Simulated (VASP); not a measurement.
Wanted: the native input for a VASP 6.6.1 run.

```yaml
Task: relaxation of the atoms
Functional: PBEsol
Potentials_or_basis: VASP PAW PBE potentials, release 64 (Si)
Cutoff: 520 eV
k_mesh: 2 × 2 × 2
Occupations: gaussian, width 0.05 eV
Spin: no spin polarisation
Dipole_correction: no
Further_INCAR_settings: LREAL = Auto; ALGO = Normal; EDIFF = 1e-07; IBRION = 2; EDIFFG = -0.03; NSW = 80
```

The structure of Si (a cell with a defect) lies in POSCAR:

```
Si
1.0
    0.0000000000      5.4300000000      5.4300000000
    5.4300000000      0.0000000000      5.4300000000
    5.4300000000      5.4300000000      0.0000000000
Si
17
Direct
    0.0000000000      0.0000000000      0.0000000000
    0.1250000000      0.1250000000      0.1250000000
    0.0000000000      0.0000000000      0.5000000000
    0.1250000000      0.1250000000      0.6250000000
    0.0000000000      0.5000000000      0.0000000000
    0.1250000000      0.6250000000      0.1250000000
    0.0000000000      0.5000000000      0.5000000000
    0.1250000000      0.6250000000      0.6250000000
    0.5000000000      0.0000000000      0.0000000000
    0.6250000000      0.1250000000      0.1250000000
    0.5000000000      0.0000000000      0.5000000000
    0.6250000000      0.1250000000      0.6250000000
    0.5000000000      0.5000000000      0.0000000000
    0.6250000000      0.6250000000      0.1250000000
    0.5000000000      0.5000000000      0.5000000000
    0.6250000000      0.6250000000      0.6250000000
    0.3744947500      0.3694103800      0.3837510600
```

One way to write it, as run:

INCAR

```
PREC = Accurate ; ENCUT = 520
EDIFF = 1E-7 ; ISMEAR = 0
SIGMA = 0.05 ; LREAL = Auto
LASPH = T ; NELM = 100
ALGO = Normal ; ISIF = 2
LWAVE = F ; LCHARG = F
GGA = PS ; IBRION = 2
NSW = 80 ; EDIFFG = -0.03
```

KPOINTS

```
regular mesh
0
Gamma
  2 2 2
```

Potentials or basis: VASP PAW PBE potentials, release 64 (Si).

Launch:

```sh
$ cat potpaw_PBE.64/Si/POTCAR > POTCAR
$ mpirun -np 1 vasp_std > vasp.out
```

It gave:

```yaml
Energy_gained_by_relaxing: 7.7 meV/atom
Ionic_steps: 7
Pressure_after_relaxing: 3.5 GPa
Largest_force_after_relaxing: 0.023 eV/Å
Band_gap_on_the_k_mesh: zero (bands 34 and 35 overlap by 0.25 eV)
```

Caveat: the k points lie up to 0.50 Å⁻¹ apart; the PAW data sets were made with another functional, which shifts forces and pressure a little.

Run time: 7.7 min on 1 thread of Intel(R) Xeon(R) 6975P-C (Granite Rapids) (shared host), peak memory 0.54 GiB.
